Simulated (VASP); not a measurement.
# Sb (Fd-3m) in VASP: single point with PBEsol

Aim: the single point of Sb with PBEsol.

Everything below comes from runs of VASP 6.6.1. Logs are shortened: lines on timing, memory, paths and dates and some standing lists are left out, and cuts for length are marked.

### 1 The cell of the first run

It takes space group Fd-3m (No. 227, cubic). Conventional cell: a = 6.880 Å, b = 6.880 Å, c = 6.880 Å, α = 90.00°, β = 90.00°, γ = 90.00°. Sb (site symmetry -43m) has 4 Sb at 2.98 Å within 3.9 Å.

This isn't the form of Sb at room conditions, which is rhombohedral.

### 2 Single point, PBEsol

File INCAR:

```
SYSTEM = Sb
PREC     = Accurate       ! precision mode
ENCUT    = 500            ! plane-wave cutoff, eV
EDIFF    = 1E-6           ! SCF threshold, eV
ISMEAR   = -1             ! smearing method
SIGMA    = 0.1            ! smearing width, eV
LREAL    = .False.        ! projectors in reciprocal space
LASPH    = .True.         ! aspherical terms in the spheres
NELM     = 120            ! most SCF steps
ALGO     = Normal         ! electronic algorithm
ISIF     = 2              ! what is computed and relaxed
LWAVE    = .False.        ! write WAVECAR
LCHARG   = .True.         ! write CHGCAR
GGA      = PS             ! functional
LELF     = .True.         ! ELF
LVHAR    = .True.       
NBANDS   = 12             ! bands
GGA_COMPAT= .False.
```

File KPOINTS:

```
Automatic mesh
0
Gamma
  8 8 8
  0 0 0
```

File POSCAR:

```
Sb
1.0
    0.0000000000      3.4398902370      3.4398902370
    3.4398902370      0.0000000000      3.4398902370
    3.4398902370      3.4398902370      0.0000000000
Sb
2
Direct
    0.1250000000      0.1250000000      0.1250000000
    0.8750000000      0.8750000000      0.8750000000
```

Potentials or basis: VASP PAW PBE potentials, release 64 (Sb).

The run is started by

```bash
$ cat potpaw_PBE.64/Sb/POTCAR > POTCAR
$ mpirun -np 1 vasp_std > vasp.out
```

OUTCAR:

```text
SYSTEM = Sb
   PREC = Accurate
   ENCUT = 500
   EDIFF = 1E-6
   ISMEAR = -1
   LREAL = .False.
   LASPH = .True.
   NELM = 120
   ISIF = 2
   GGA = PS

 ion  position               nearest neighbor table
   1  0.125  0.125  0.125-   2 2.98   2 2.98   2 2.98   2 2.98
   2  0.875  0.875  0.875-   1 2.98   1 2.98   1 2.98   1 2.98

  LATTYP: Found a face centered cubic cell.
 ALAT       =     6.8797804740

  Lattice vectors:

 A1 = (   0.0000000000,   3.4398902370,   3.4398902370)
 A2 = (   3.4398902370,   0.0000000000,   3.4398902370)
 A3 = (   3.4398902370,   3.4398902370,   0.0000000000)

Analysis of symmetry for initial positions (statically):
=====================================================================
 Subroutine PRICEL returns:
 Original cell was already a primitive cell.

 Routine SETGRP: Setting up the symmetry group for a
 face centered cubic supercell.

 Subroutine GETGRP returns: Found 48 space group operations
 (whereof 12 operations were pure point group operations)
 out of a pool of 48 trial point group operations.

The static configuration has the point symmetry D_3d.
 The point group associated with its full space group is O_h .

Analysis of symmetry for dynamics (positions and initial velocities):
=====================================================================
 Subroutine PRICEL returns:
 Original cell was already a primitive cell.

 Routine SETGRP: Setting up the symmetry group for a
 face centered cubic supercell.

 Subroutine GETGRP returns: Found 48 space group operations
 (whereof 12 operations were pure point group operations)
 out of a pool of 48 trial point group operations.

The dynamic configuration has the point symmetry D_3d.
 The point group associated with its full space group is O_h .

 Subroutine INISYM returns: Found 48 space group operations
 (whereof 12 operations are pure point group operations),
 and found     1 'primitive' translations

----------------------------------------------------------------------------------------

                                     Primitive cell

  volume of cell :      81.4074

  direct lattice vectors                    reciprocal lattice vectors
     0.000000000  3.439890237  3.439890237    -0.145353475  0.145353475  0.145353475
     3.439890237  0.000000000  3.439890237     0.145353475 -0.145353475  0.145353475
     3.439890237  3.439890237  0.000000000     0.145353475  0.145353475 -0.145353475

  length of vectors
     4.864739426  4.864739426  4.864739426     0.251759604  0.251759604  0.251759604

  position of ions in fractional coordinates (direct lattice)
     0.125000000  0.125000000  0.125000000
     0.875000000  0.875000000  0.875000000

  ion indices of the primitive-cell ions
   primitive index   ion index
                 1           1
                 2           2

----------------------------------------------------------------------------------------

 KPOINTS: Automatic mesh

Automatic generation of k-mesh.
 Grid dimensions read from file:
 generate k-points for:    8    8    8

 Generating k-lattice:

  Cartesian coordinates                     Fractional coordinates (reciprocal lattice)
    -0.018169184  0.018169184  0.018169184     0.125000000  0.000000000  0.000000000
     0.018169184 -0.018169184  0.018169184     0.000000000  0.125000000  0.000000000
     0.018169184  0.018169184 -0.018169184     0.000000000  0.000000000  0.125000000

  Length of vectors
     0.031469950  0.031469950  0.031469950

  Shift w.r.t. Gamma in fractional coordinates (k-lattice)
     0.000000000  0.000000000  0.000000000

 Subroutine IBZKPT returns following result:
 ===========================================

 Found     29 irreducible k-points:

 Following reciprocal coordinates:
            Coordinates               Weight
  0.000000  0.000000  0.000000      1.000000
  0.125000  0.000000  0.000000      8.000000
  0.250000  0.000000  0.000000      8.000000
  0.375000  0.000000  0.000000      8.000000
  0.500000  0.000000  0.000000      4.000000
  0.125000  0.125000  0.000000      6.000000
[... 16 lines left out ...]
  0.500000  0.250000  0.125000     48.000000
 -0.375000  0.250000  0.125000     24.000000
 [... further k-points ...]
   k-points           NKPTS =     29   k-points in BZ     NKDIM =     29   number of bands    NBANDS=     12
   number of dos      NEDOS =    301   number of ions     NIONS =      2
   total plane-waves  NPLWV =  46656
   dimension x,y,z NGX =    36 NGY =   36 NGZ =   36
   dimension x,y,z NGXF=    72 NGYF=   72 NGZF=   72
   ions per type =               2
   NGX,Y,Z   is equivalent  to a cutoff of  12.30, 12.30, 12.30 a.u.
   NGXF,Y,Z  is equivalent  to a cutoff of  24.61, 24.61, 24.61 a.u.
 SYSTEM =  Sb
   PREC   = accura    normal or accurate (medium, high low for compatibility)
   ISTART =      0    job   : 0-new  1-cont  2-samecut
   ICHARG =      2    charge: 1-file 2-atom 10-const
   ISPIN  =      1    spin polarized calculation?
   LNONCOLLINEAR =      F non collinear calculations
   LSORBIT =      F    spin-orbit coupling
   LASPH  =      T    aspherical Exc in radial PAW
   ENCUT  =  500.0 eV  36.75 Ry    6.06 a.u.   8.87  8.87  8.87*2*pi/ulx,y,z
   NELM   =    120;   NELMIN=  2; NELMDL= -5     # of ELM steps
   EDIFF  = 0.1E-05   stopping-criterion for ELM
   LREAL  =      F    real-space projection
   EDIFFG = 0.1E-04   stopping-criterion for IOM
   NSW    =      0    number of steps for IOM
   IBRION =     -1    ionic relax: 0-MD 1-quasi-New 2-CG
   NFREE  =      0    steps in history (QN), initial steepest desc. (CG)
   ISIF   =      2    stress and relaxation
   ISYM   =      2    0-nonsym 1-usesym 2-fastsym
   POTIM  = 0.5000    time-step for ionic-motion
   TEBEG  =    0.0;   TEEND  =   0.0 temperature during run
   PSTRESS=    0.0 pullay stress
   NELECT =      10.0000    total number of electrons
   NUPDOWN=      -1.0000    fix difference up-down
   EMIN   =  10.00;   EMAX   =-10.00  energy-range for DOS
   EFERMI =   0.00;   METHOD = LEGACY
   ISMEAR =    -1;   SIGMA  =   0.10  broadening in eV -4-tet -1-fermi 0-gaus
   EFERMI_NEDOS =   21; number of points for ismear=-14 and -15
   IALGO  =     38    algorithm
   IMIX   =      4    mixing-type and parameters
     AMIX     =   0.40;   BMIX     =  1.00
     AMIX_MAG =   1.60;   BMIX_MAG =  1.00
  volume/ion in A,a.u.               =      40.70       274.68
  Fermi-wavevector in a.u.,A,eV,Ry     =   0.813805  1.537868  9.010843  0.662278
  Thomas-Fermi vector in A             =   1.923597
   LORBIT       =      0    0 simple, 1 ext, 2 COOP (PROOUT), +10 PAW based schemes
   GGA     = PS    functional components
   LHFCALC =     F    Hartree Fock is set to
   AEXX    =    0.0000 exact exchange contribution
   IVDW    =     0    specifies the selected vdW correction
   LEPSILON=     F    determine dielectric tensor
   LRPA    =     F    only Hartree local field effects (RPA)
 non-spin polarized calculation
  energy-cutoff  :      500.00
  volume of cell :       81.41
 maximum number of plane-waves:      2120
   NGX = 17   NGY = 17   NGZ = 17

 number of electron      10.0000000 magnetization

 number of electron       9.9999999 magnetization

 Free energy of the ion-electron system (eV)
  ---------------------------------------------------
  ext. energy  EPLUGINS =         0.00000000
  ---------------------------------------------------
  free energy    TOTEN  =        -8.33241594 eV

  energy without entropy =       -8.27581647  energy(sigma->0) =       -8.30411620

 E-fermi :   4.1613     XC(G=0):  -8.2157

 val. band max:        4.1323711153   @ k =  -0.3750   0.3750   0.1250
 cond. band min:       4.1840742024   @ k =  -0.3750   0.5000   0.1250
 fundamental gap:      0.0517030871
 Fermi energy:         4.1613260027

 k-point     1 :       0.0000    0.0000    0.0000
  band No.  band energies     occupation
      1      -7.5595      2.00000
      2      -1.0303      2.00000
      3       2.3315      2.00000
      4       2.3315      2.00000
      5       2.3315      2.00000
      6       4.6549      0.01427
      7       4.6549      0.01427
      8       4.6549      0.01427
      9       7.9633      0.00000
     10      10.5248      0.00000
     11      10.5248      0.00000
     12      11.6331      0.00000

 k-point     2 :       0.1250    0.0000    0.0000
  band No.  band energies     occupation
      1      -7.4474      2.00000
      2      -1.5295      2.00000
      3       2.1618      2.00000
      4       2.1619      2.00000
      5       2.3600      2.00000
      6       4.9007      0.00123
      7       4.9007      0.00123
      8       4.9615      0.00067
      9       8.5095      0.00000
     10      10.0605      0.00000
     11      10.0605      0.00000
     12      11.2300      0.00000

 k-point     3 :       0.2500    0.0000    0.0000
  band No.  band energies     occupation
      1      -7.1297      2.00000
      2      -2.5531      2.00000
      3       1.8475      2.00000
      4       1.8475      2.00000
      5       2.1906      2.00000
      6       5.3540      0.00001
      7       5.3540      0.00001
      8       5.9984      0.00000
      9       9.3231      0.00000
     10       9.8508      0.00000
     11       9.8508      0.00000
     12      11.1989      0.00000

 k-point     4 :       0.3750    0.0000    0.0000
  band No.  band energies     occupation
      1      -6.6945      2.00000
      2      -3.5299      2.00000
      3       1.6061      2.00000
      4       1.6061      2.00000
      5       1.9644      2.00000
      6       5.6437      0.00000
      7       5.6437      0.00000
      8       7.4412      0.00000
      9       9.3743      0.00000
     10      10.3622      0.00000
     11      10.3622      0.00000
     12      11.5078      0.00000

 k-point     5 :       0.5000    0.0000    0.0000
  band No.  band energies     occupation
      1      -6.4397      2.00000
      2      -3.9800      2.00000
      3       1.5194      2.00000
      4       1.5194      2.00000
      5       1.8738      2.00000
      6       5.7194      0.00000
      7       5.7194      0.00000
      8       8.3191      0.00000
      9       9.6912      0.00000
     10      10.4444      0.00000
     11      11.1406      0.00000
     12      11.1406      0.00000
[... 228 lines left out ...]
      1      -5.2817      2.00000
      2      -5.2817      2.00000
      3       0.6243      2.00000
      4       0.6243      2.00000
      5       3.6200      1.99113
      6       3.6200      1.99113
      7       8.5175      0.00000
      8       8.5175      0.00000
      9      10.3890      0.00000
     10      10.3890      0.00000
     11      12.4230      0.00000
     12      12.4230      0.00000

 k-point    22 :       0.3750    0.2500    0.1250
  band No.  band energies     occupation
      1      -6.8403      2.00000
      2      -3.1483      2.00000
      3       0.8518      2.00000
      4       1.4379      2.00000
      5       3.5193      1.99675
      6       4.5428      0.04314
      7       6.3607      0.00000
      8       6.4347      0.00000
      9       9.0301      0.00000
     10      10.2856      0.00000
     11      10.8149      0.00000
     12      12.5343      0.00000

 k-point    23 :       0.5000    0.2500    0.1250
  band No.  band energies     occupation
      1      -6.3971      2.00000
      2      -3.9271      2.00000
      3       0.4255      2.00000
      4       1.1974      2.00000
      5       3.6035      1.99247
      6       5.1813      0.00007
      7       6.5212      0.00000
      8       6.9274      0.00000
      9       9.7376      0.00000
     10      10.0013      0.00000
     11      11.3850      0.00000
     12      12.1038      0.00000

 k-point    24 :      -0.3750    0.2500    0.1250
  band No.  band energies     occupation
      1      -6.1206      2.00000
      2      -4.3321      2.00000
      3       0.2847      2.00000
      4       1.0902      2.00000
      5       3.5825      1.99389
      6       5.5151      0.00000
      7       6.6366      0.00000
      8       7.2900      0.00000
      9       9.1667      0.00000
     10      10.8486      0.00000
     11      11.2338      0.00000
     12      11.5857      0.00000

 [... further k-points ...]

------------------------ aborting loop because EDIFF is reached ----------------------------------------

  FORCE on cell =-STRESS in cart. coord.  units (eV):
  Direction    XX          YY          ZZ          XY          YZ          ZX
  --------------------------------------------------------------------------------------
  -------------------------------------------------------------------------------------
  Total        0.0512858      0.0512858      0.0512858      0.0000000      0.0000000     -0.0000000
  in kB        1.0093559      1.0093559      1.0093559      0.0000000      0.0000000     -0.0000000
  external PRESSURE =       1.0093559 kB  Pullay stress =       0.0000000 kB

 VOLUME and BASIS-vectors are now :
 -----------------------------------------------------------------------------
  energy-cutoff  :      500.00
  volume of cell :       81.41
      direct lattice vectors                 reciprocal lattice vectors
     0.000000000  3.439890237  3.439890237    -0.145353475  0.145353475  0.145353475
     3.439890237  0.000000000  3.439890237     0.145353475 -0.145353475  0.145353475
     3.439890237  3.439890237  0.000000000     0.145353475  0.145353475 -0.145353475

 POSITION                                       TOTAL-FORCE (eV/Angst)
 -----------------------------------------------------------------------------------
      0.85997      0.85997      0.85997        -0.000000     -0.000000     -0.000000
      6.01981      6.01981      6.01981         0.000000      0.000000      0.000000
 -----------------------------------------------------------------------------------
    total drift:                               -0.000000      0.000000      0.000000

  FREE ENERGIE OF THE ION-ELECTRON SYSTEM (eV)
  ---------------------------------------------------
  free  energy   TOTEN  =        -8.3324159373 eV

  energy  without entropy=       -8.2758164711  energy(sigma->0) =       -8.30411620
```

It took 33 s on 1 thread of Intel Xeon (Emerald Rapids), shared host; peak memory 0.2 GiB.

What came out:

* Free energy: -8.3324 eV
* Pressure: 0.1 GPa
* Band gap on the k mesh: zero (bands 5 and 6 overlap by 1.38 eV)

Caveat: the PAW data sets were made with another functional, which shifts forces and pressure a little; spin-orbit coupling is left out, which moves the levels of the heavy elements.

The gap in the log of VASP goes by the Fermi energy; the results here count the filled bands.